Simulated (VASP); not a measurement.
# Pd (Fd-3m) in VASP: a series of runs

Pd is run at these levels: r2SCAN; tasks: single point.

All numbers are computed with VASP 6.6.1; they aren't measurements. Logs are shortened: lines on timing, memory, paths and dates and some standing lists are left out, and cuts for length are marked.

## (1) The cell of the first run

Symmetry: Fd-3m, No. 227, cubic system. Conventional cell: a = 5.735 Å, b = 5.735 Å, c = 5.735 Å, α = 90.00°, β = 90.00°, γ = 90.00°. Within 3.3 Å of Pd (site symmetry -43m) lie 4 Pd at 2.48 Å.

This isn't the form of Pd at room conditions, which is fcc.

## (2) Single point, r2SCAN, collinear spin

POSCAR reads:

```
Pd
1.0
    0.0000000000      2.8673667614      2.8673667614
    2.8673667614      0.0000000000      2.8673667614
    2.8673667614      2.8673667614      0.0000000000
Pd
2
Direct
    0.1250000000      0.1250000000      0.1250000000
    0.8750000000      0.8750000000      0.8750000000
```

INCAR.step1 reads:

```
SYSTEM = Pd
PREC = Accurate
ENCUT = 550
ISMEAR = -1
SIGMA = 0.1
LREAL = .FALSE.
LASPH = .TRUE.
NELM = 200
ISPIN = 2
MAGMOM = 0.52 0.52
LMAXMIX = 4
NBANDS = 21
GGA = PE
ALGO = Normal
EDIFF = 1E-5
LWAVE = .TRUE.
LCHARG = .FALSE.
GGA_COMPAT = .FALSE.
```

INCAR.step2 reads:

```
SYSTEM = Pd
PREC = Accurate
ENCUT = 550
EDIFF = 1E-6
ISMEAR = -1
SIGMA = 0.1
LREAL = .FALSE.
LASPH = .TRUE.
NELM = 200
ALGO = Normal
ISIF = 2
LWAVE = .FALSE.
LCHARG = .TRUE.
ISPIN = 2
MAGMOM = 0.52 0.52
LORBIT = 11
LMAXMIX = 4
METAGGA = R2SCAN
LMIXTAU = .TRUE.
LELF = .TRUE.
LVHAR = .TRUE.
NBANDS = 21
ISTART = 1
GGA_COMPAT = .FALSE.
```

KPOINTS reads:

```
Automatic mesh
0
G
  5 5 5
  0 0 0
```

Potentials or basis: VASP PAW PBE potentials, release 64 (Pd).

Started as:

```bash
cat potpaw_PBE.64/Pd/POTCAR > POTCAR
cp INCAR.step1 INCAR
mpirun -np 1 vasp_std > vasp.out
cp INCAR.step2 INCAR
mpirun -np 1 vasp_std > vasp.out
```

OUTCAR:

```text
SYSTEM = Pd
   PREC = Accurate
   ENCUT = 550
   EDIFF = 1E-6
   ISMEAR = -1
   LREAL = .FALSE.
   LASPH = .TRUE.
   NELM = 200
   ISIF = 2
   ISPIN = 2
   LORBIT = 11
   METAGGA = R2SCAN
   ISTART = 1

 ion  position               nearest neighbor table
   1  0.125  0.125  0.125-   2 2.48   2 2.48   2 2.48   2 2.48
   2  0.875  0.875  0.875-   1 2.48   1 2.48   1 2.48   1 2.48

  LATTYP: Found a face centered cubic cell.
 ALAT       =     5.7347335228

  Lattice vectors:

 A1 = (   0.0000000000,   2.8673667614,   2.8673667614)
 A2 = (   2.8673667614,   0.0000000000,   2.8673667614)
 A3 = (   2.8673667614,   2.8673667614,   0.0000000000)

Analysis of symmetry for initial positions (statically):
=====================================================================
 Subroutine PRICEL returns:
 Original cell was already a primitive cell.

 Routine SETGRP: Setting up the symmetry group for a
 face centered cubic supercell.

 Subroutine GETGRP returns: Found 48 space group operations
 (whereof 12 operations were pure point group operations)
 out of a pool of 48 trial point group operations.

The static configuration has the point symmetry D_3d.
 The point group associated with its full space group is O_h .

Analysis of symmetry for dynamics (positions and initial velocities):
=====================================================================
 Subroutine PRICEL returns:
 Original cell was already a primitive cell.

 Routine SETGRP: Setting up the symmetry group for a
 face centered cubic supercell.

 Subroutine GETGRP returns: Found 48 space group operations
 (whereof 12 operations were pure point group operations)
 out of a pool of 48 trial point group operations.

The dynamic configuration has the point symmetry D_3d.
 The point group associated with its full space group is O_h .

Analysis of structural, dynamic, and magnetic symmetry:
=====================================================================
 Subroutine PRICEL returns:
 Original cell was already a primitive cell.

 Routine SETGRP: Setting up the symmetry group for a
 face centered cubic supercell.

 Subroutine GETGRP returns: Found 48 space group operations
 (whereof 12 operations were pure point group operations)
 out of a pool of 48 trial point group operations.

The overall configuration has the point symmetry D_3d.
 The point group associated with its full space group is O_h .

 Subroutine INISYM returns: Found 48 space group operations
 (whereof 12 operations are pure point group operations),
 and found     1 'primitive' translations

----------------------------------------------------------------------------------------

                                     Primitive cell

  volume of cell :      47.1498

  direct lattice vectors                    reciprocal lattice vectors
     0.000000000  2.867366761  2.867366761    -0.174376019  0.174376019  0.174376019
     2.867366761  0.000000000  2.867366761     0.174376019 -0.174376019  0.174376019
     2.867366761  2.867366761  0.000000000     0.174376019  0.174376019 -0.174376019

  length of vectors
     4.055068962  4.055068962  4.055068962     0.302028124  0.302028124  0.302028124

  position of ions in fractional coordinates (direct lattice)
     0.125000000  0.125000000  0.125000000
     0.875000000  0.875000000  0.875000000

  ion indices of the primitive-cell ions
   primitive index   ion index
                 1           1
                 2           2

----------------------------------------------------------------------------------------

 KPOINTS: Automatic mesh

Automatic generation of k-mesh.
 Grid dimensions read from file:
 generate k-points for:    5    5    5

 Generating k-lattice:

  Cartesian coordinates                     Fractional coordinates (reciprocal lattice)
    -0.034875204  0.034875204  0.034875204     0.200000000  0.000000000  0.000000000
     0.034875204 -0.034875204  0.034875204     0.000000000  0.200000000  0.000000000
     0.034875204  0.034875204 -0.034875204     0.000000000  0.000000000  0.200000000

  Length of vectors
     0.060405625  0.060405625  0.060405625

  Shift w.r.t. Gamma in fractional coordinates (k-lattice)
     0.000000000  0.000000000  0.000000000

 Subroutine IBZKPT returns following result:
 ===========================================

 Found     10 irreducible k-points:

 Following reciprocal coordinates:
            Coordinates               Weight
  0.000000  0.000000  0.000000      1.000000
  0.200000  0.000000  0.000000      8.000000
  0.400000  0.000000  0.000000      8.000000
  0.200000  0.200000  0.000000      6.000000
  0.400000  0.200000  0.000000     24.000000
 -0.400000  0.200000  0.000000     24.000000
 -0.200000  0.200000  0.000000     12.000000
  0.400000  0.400000  0.000000      6.000000
 -0.400000  0.400000  0.000000     12.000000
 -0.400000  0.400000  0.200000     24.000000
   k-points           NKPTS =     10   k-points in BZ     NKDIM =     10   number of bands    NBANDS=     21
   number of dos      NEDOS =    301   number of ions     NIONS =      2
   total plane-waves  NPLWV =  32768
   dimension x,y,z NGX =    32 NGY =   32 NGZ =   32
   dimension x,y,z NGXF=    64 NGYF=   64 NGZF=   64
   ions per type =               2
   NGX,Y,Z   is equivalent  to a cutoff of  13.12, 13.12, 13.12 a.u.
   NGXF,Y,Z  is equivalent  to a cutoff of  26.24, 26.24, 26.24 a.u.
 SYSTEM =  Pd
   PREC   = accura    normal or accurate (medium, high low for compatibility)
   ISTART =      1    job   : 0-new  1-cont  2-samecut
   ICHARG =      0    charge: 1-file 2-atom 10-const
   ISPIN  =      2    spin polarized calculation?
   LNONCOLLINEAR =      F non collinear calculations
   LSORBIT =      F    spin-orbit coupling
   LASPH  =      T    aspherical Exc in radial PAW
   ENCUT  =  550.0 eV  40.42 Ry    6.36 a.u.   7.75  7.75  7.75*2*pi/ulx,y,z
   NELM   =    200;   NELMIN=  2; NELMDL=  0     # of ELM steps
   EDIFF  = 0.1E-05   stopping-criterion for ELM
   LREAL  =      F    real-space projection
   EDIFFG = 0.1E-04   stopping-criterion for IOM
   NSW    =      0    number of steps for IOM
   IBRION =     -1    ionic relax: 0-MD 1-quasi-New 2-CG
   NFREE  =      0    steps in history (QN), initial steepest desc. (CG)
   ISIF   =      2    stress and relaxation
   ISYM   =      2    0-nonsym 1-usesym 2-fastsym
   POTIM  = 0.5000    time-step for ionic-motion
   TEBEG  =    0.0;   TEEND  =   0.0 temperature during run
   PSTRESS=    0.0 pullay stress
   NELECT =      20.0000    total number of electrons
   NUPDOWN=      -1.0000    fix difference up-down
   EMIN   =  10.00;   EMAX   =-10.00  energy-range for DOS
   EFERMI =   0.00;   METHOD = LEGACY
   ISMEAR =    -1;   SIGMA  =   0.10  broadening in eV -4-tet -1-fermi 0-gaus
   EFERMI_NEDOS =   21; number of points for ismear=-14 and -15
   IALGO  =     38    algorithm
   IMIX   =      4    mixing-type and parameters
     AMIX     =   0.40;   BMIX     =  1.00
     AMIX_MAG =   1.60;   BMIX_MAG =  1.00
  volume/ion in A,a.u.               =      23.57       159.09
  Fermi-wavevector in a.u.,A,eV,Ry     =   1.230056  2.324469 20.586132  1.513038
  Thomas-Fermi vector in A             =   2.364919
   LORBIT       =     11    0 simple, 1 ext, 2 COOP (PROOUT), +10 PAW based schemes
   METAGGA = R2SCAN    functional components
   LHFCALC =     F    Hartree Fock is set to
   AEXX    =    0.0000 exact exchange contribution
   IVDW    =     0    specifies the selected vdW correction
   LEPSILON=     F    determine dielectric tensor
   LRPA    =     F    only Hartree local field effects (RPA)
 spin polarized calculation
  energy-cutoff  :      550.00
  volume of cell :       47.15
 maximum number of plane-waves:      1411
   NGX = 15   NGY = 15   NGZ = 15

 number of electron      19.9999997 magnetization       0.8968009

 Free energy of the ion-electron system (eV)
  ---------------------------------------------------
  ext. energy  EPLUGINS =         0.00000000
  ---------------------------------------------------
  free energy    TOTEN  =       -43.61920140 eV

  energy without entropy =      -43.50966141  energy(sigma->0) =      -43.56443140

 E-fermi :   4.3495     XC(G=0): -10.7117

 val. band max:        4.2688469460   @ k =  -0.4000   0.2000   0.0000
 cond. band min:       4.3674360561   @ k =  -0.4000   0.2000   0.0000
 fundamental gap:      0.0985891102
 Fermi energy:         4.3494734119

 spin component 1

 k-point     1 :       0.0000    0.0000    0.0000
  band No.  band energies     occupation
      1      -0.4852      1.00000
      2       0.4293      1.00000
      3       0.4293      1.00000
      4       0.5572      1.00000
      5       0.5572      1.00000
      6       0.5572      1.00000
[... 13 lines left out ...]
     20      18.9355      0.00000
     21      18.9355      0.00000
[... 193 lines left out ...]
 k-point    10 :      -0.4000    0.4000    0.2000
  band No.  band energies     occupation
      1      -0.0239      1.00000
      2      -0.0008      1.00000
      3       0.7778      1.00000
      4       1.1182      1.00000
      5       1.2679      1.00000
      6       1.7797      1.00000
[... 13 lines left out ...]
     20      23.5899      0.00000
     21      25.0717      0.00000
 Fermi energy:         4.3494734119

 spin component 2

 k-point     1 :       0.0000    0.0000    0.0000
  band No.  band energies     occupation
      1      -0.4917      1.00000
      2       0.7623      1.00000
      3       0.7623      1.00000
      4       0.9525      1.00000
      5       0.9525      1.00000
      6       0.9525      1.00000
[... 13 lines left out ...]
     20      19.0039      0.00000
     21      19.0039      0.00000
[... 193 lines left out ...]
 k-point    10 :      -0.4000    0.4000    0.2000
  band No.  band energies     occupation
      1       0.3473      1.00000
      2       0.3882      1.00000
      3       1.1675      1.00000
      4       1.4585      1.00000
      5       1.6305      1.00000
      6       2.1329      1.00000
[... 13 lines left out ...]
     20      23.6722      0.00000
     21      25.2015      0.00000

------------------------ aborting loop because EDIFF is reached ----------------------------------------

  FORCE on cell =-STRESS in cart. coord.  units (eV):
  Direction    XX          YY          ZZ          XY          YZ          ZX
  --------------------------------------------------------------------------------------
  -------------------------------------------------------------------------------------
  Total        0.1754117      0.1754117      0.1754117     -0.0000000      0.0000000     -0.0000000
  in kB        5.9605921      5.9605921      5.9605921     -0.0000000      0.0000000     -0.0000000
  external PRESSURE =       5.9605921 kB  Pullay stress =       0.0000000 kB

 VOLUME and BASIS-vectors are now :
 -----------------------------------------------------------------------------
  energy-cutoff  :      550.00
  volume of cell :       47.15
      direct lattice vectors                 reciprocal lattice vectors
     0.000000000  2.867366761  2.867366761    -0.174376019  0.174376019  0.174376019
     2.867366761  0.000000000  2.867366761     0.174376019 -0.174376019  0.174376019
     2.867366761  2.867366761  0.000000000     0.174376019  0.174376019 -0.174376019

 POSITION                                       TOTAL-FORCE (eV/Angst)
 -----------------------------------------------------------------------------------
      0.71684      0.71684      0.71684        -0.000000     -0.000000      0.000000
      5.01789      5.01789      5.01789         0.000000      0.000000     -0.000000
 -----------------------------------------------------------------------------------
    total drift:                                0.000000      0.000000     -0.000000

  FREE ENERGIE OF THE ION-ELECTRON SYSTEM (eV)
  ---------------------------------------------------
  free  energy   TOTEN  =       -43.6192013959 eV

  energy  without entropy=      -43.5096614084  energy(sigma->0) =      -43.56443140

 total charge

# of ion       s       p       d       tot
------------------------------------------
    1        0.523   0.302   8.556   9.381
    2        0.523   0.302   8.556   9.381
--------------------------------------------------
tot          1.047   0.604  17.111  18.762

 magnetization (x)

# of ion       s       p       d       tot
------------------------------------------
    1       -0.009  -0.008   0.463   0.446
    2       -0.009  -0.008   0.463   0.446
--------------------------------------------------
tot         -0.019  -0.015   0.925   0.891
```

Run time: 89 s. Hardware: 1 thread of Intel Xeon (Emerald Rapids), shared host; peak memory 0.21 GiB.

What came out:

| Property | Result |
| --- | --- |
| Free energy | -43.6192 eV |
| Pressure | 0.6 GPa |
| Net moment | 0.90 μB per cell |
| Site moments | Pd +0.45 μB |
| Valence electrons inside the program's atomic spheres | Pd 9.38 |

Caveat: the k points lie up to 0.38 Å⁻¹ apart; the PAW data sets were made with another functional, which shifts forces and pressure a little.

## (3) Single point, r2SCAN, collinear spin

POSCAR reads:

```
Pd
1.0
    0.0000000000      2.8673669647      2.8673669647
    2.8673669647      0.0000000000      2.8673669647
    2.8673669647      2.8673669647      0.0000000000
Pd
2
Direct
    0.1250000000      0.1250000000      0.1250000000
    0.8750000000      0.8750000000      0.8750000000
```

INCAR.step1 reads:

```
SYSTEM = Pd
ALGO = Normal
EDIFF = 1E-4
ENCUT = 520
GGA = PE
ISMEAR = -1
ISPIN = 2
LASPH = .True.
LCHARG = .False.
LMAXMIX = 4
LREAL = .False.
LWAVE = .True.
MAGMOM = 0.5 -0.5
NBANDS = 21
NELM = 150
PREC = Accurate
SIGMA = 0.05
```

INCAR.step2 reads:

```
SYSTEM = Pd
ALGO = Normal
EDIFF = 1E-6
ENCUT = 520
ISIF = 2
ISMEAR = -1
ISPIN = 2
ISTART = 1
LASPH = .True.
LCHARG = .False.
LMAXMIX = 4
LMIXTAU = .True.
LORBIT = 11
LREAL = .False.
LWAVE = .False.
MAGMOM = 0.5 -0.5
METAGGA = R2SCAN
NBANDS = 21
NELM = 150
PREC = Accurate
SIGMA = 0.05
```

KPOINTS reads:

```
k-points
0
Gamma
  10 10 10
  0 0 0
```

Potentials or basis: VASP PAW PBE potentials, release 64 (Pd).

Started as:

```bash
cat potpaw_PBE.64/Pd/POTCAR > POTCAR
cp INCAR.step1 INCAR
mpirun -np 1 vasp_std > vasp.out
cp INCAR.step2 INCAR
mpirun -np 1 vasp_std > vasp.out
```

It took 5.4 min on 1 thread of Oxide Virtual Turin-like, shared host; peak memory 0.2 GiB.

Results (log left out):

```
Free energy                                           : -43.5070 eV
Pressure                                              : 0.0 GPa
Band gap on the k mesh                                : zero (filled and empty bands overlap)
Net moment                                            : 0.00 μB per cell
Valence electrons inside the program's atomic spheres : Pd 9.38
```

Levels at points of the mesh, in eV from the Fermi level:
Spin up:
```csv
k point,band 8,band 9,band 10,band 11,band 12,band 13
"(0.00, 0.00, 0.00)",-1.40,-1.40,-0.20,-0.20,12.35,12.35
"(0.50, 0.00, 0.00)",-1.10,-0.34,-0.34,0.04,1.45,9.07
"(0.50, 0.50, 0.00)",-1.96,-0.15,-0.15,2.12,2.12,5.14
```
Spin down:
```tsv
k point	band 6	band 7	band 8	band 9	band 10	band 11	band 12	band 13	band 14	band 15
(0.00, 0.00, 0.00)	-3.45	-1.40	-1.40	-1.40	-0.20	-0.20	12.35	12.35	12.35	12.75
(0.50, 0.00, 0.00)	-3.13	-1.10	-1.10	-0.34	-0.34	0.04	1.45	9.07	9.07	10.94
(0.50, 0.50, 0.00)	-2.00	-1.96	-1.96	-0.15	-0.15	2.12	2.12	5.14	5.14	9.94
```

Caveat: the PAW data sets were made with another functional, which shifts forces and pressure a little.

The gap in the log of VASP goes by the Fermi energy; the results here count the filled bands.